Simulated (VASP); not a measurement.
Sn: single point with LDA

Crystal: Sn.

```xyz
2
Lattice="0.0000 3.2268 3.2268 3.2268 0.0000 3.2268 3.2268 3.2268 0.0000" Properties=species:S:1:pos:R:3 pbc="T T T"
Sn    0.0000    0.0000    0.0000
Sn    1.6134    1.6134    1.6134
```

This isn't the form of Sn at room conditions, which is tetragonal (white tin).

```
Program                : VASP 6.6.1
Task                   : single point
Functional             : LDA
Potentials or basis    : VASP PAW LDA potentials, release 64 (Sn_d)
Cutoff                 : 500 eV
k mesh                 : 13 × 13 × 13
Occupations            : methfessel-paxton, width 0.05 eV
Spin                   : no spin polarisation
Dipole correction      : no
Further INCAR settings : ALGO = Normal; EDIFF = 1e-06; NBANDS = 21
```

```
Pressure               : 0.5 GPa
Band gap on the k mesh : zero (bands 14 and 15 overlap by 0.14 eV)
```

Levels at points of the mesh, in eV from the Fermi level:
```tsv
k point	band 11	band 12	band 13	band 14	band 15	band 16	band 17	band 18
(0.00, 0.00, 0.00)	-10.74	-0.66	0.11	0.11	0.11	2.17	2.17	2.17
```

It took 52 s on 1 thread of Intel Xeon 8481C, with other jobs on the host, peak memory 0.23 GiB.

Caveat: spin-orbit coupling is left out, which moves the levels of the heavy elements.
